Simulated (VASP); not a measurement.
Wanted: the native input for a VASP 6.6.1 run.

| Item | Value |
| --- | --- |
| Task | single point |
| Functional | PBE |
| Potentials or basis | VASP PAW PBE potentials, release 64 (O, F, H, Au) |
| Cutoff | 520 eV |
| k mesh | 3 × 3 × 1 |
| Occupations | fermi-dirac, width 0.05 eV |
| Spin | no spin polarisation |
| Dipole correction | no |
| Further INCAR settings | ALGO = Normal; EDIFF = 1e-06; NBANDS = 64; NELMDL = -8 |

The structure of HAuOF lies in POSCAR:

```
HAuOF
1.0
    4.5412550000      0.0000000000      0.0000000000
    0.0538390000      5.4081720000      0.0000000000
    0.0000000000      0.0000000000     15.1047300000
O F H Au
4 4 4 4
Direct
    0.5242179827      0.0956456267      0.2564108064
    0.9582249768      0.8966183028      0.0516031733
    0.0304257943      0.3950242337      0.1591570985
    0.4505839468      0.5981425887      0.3709026907
    0.4031392946      0.1131644852      0.0498302850
    0.0691896490      0.8899526494      0.2612622669
    0.8922676227      0.3944574988      0.3703194959
    0.5972318776      0.6006937279      0.1582369231
    0.3230095139     -0.0035024774      0.2572057892
    0.1587400978      0.9888879274      0.0501242988
    0.8260062216      0.4912817122      0.1497024442
    0.6463947357      0.4881159475      0.3653236437
    0.2445181293      0.5139549926      0.0502247309
    0.2425807313      0.4895715225      0.2565784360
    0.7291817641      0.9777608774      0.3693019339
    0.7571084276      0.0096503957      0.1590891065
```

The input as run:

INCAR

```
  ALGO = Normal
  EDIFF = 1E-6
  ENCUT = 520
  GGA = PE
  GGA_COMPAT = False
  ISIF = 2
  ISMEAR = -1
  LASPH = True
  LCHARG = False
  LREAL = False
  LWAVE = False
  NBANDS = 64
  NELM = 120
  NELMDL = -8
  PREC = Accurate
  SIGMA = 0.05
```

KPOINTS

```
k-points
0
Gamma
  3 3 1
```

Potentials or basis: VASP PAW PBE potentials, release 64 (O, F, H, Au).

Launch:

```console
$ cat potpaw_PBE.64/O/POTCAR potpaw_PBE.64/F/POTCAR potpaw_PBE.64/H/POTCAR potpaw_PBE.64/Au/POTCAR > POTCAR
$ mpirun -np 1 vasp_std > vasp.out
```

Results of the run:

The largest force is 6.107 eV/Å and the band gap on the k mesh is 0.22 eV.

Caveat: the k points lie up to 0.46 Å⁻¹ apart; spin-orbit coupling is left out, which moves the levels of the heavy elements.

It took 3 min on 1 thread of AMD EPYC 9R45 96-Core Processor (Zen 5) (shared host), peak memory 0.44 GiB.
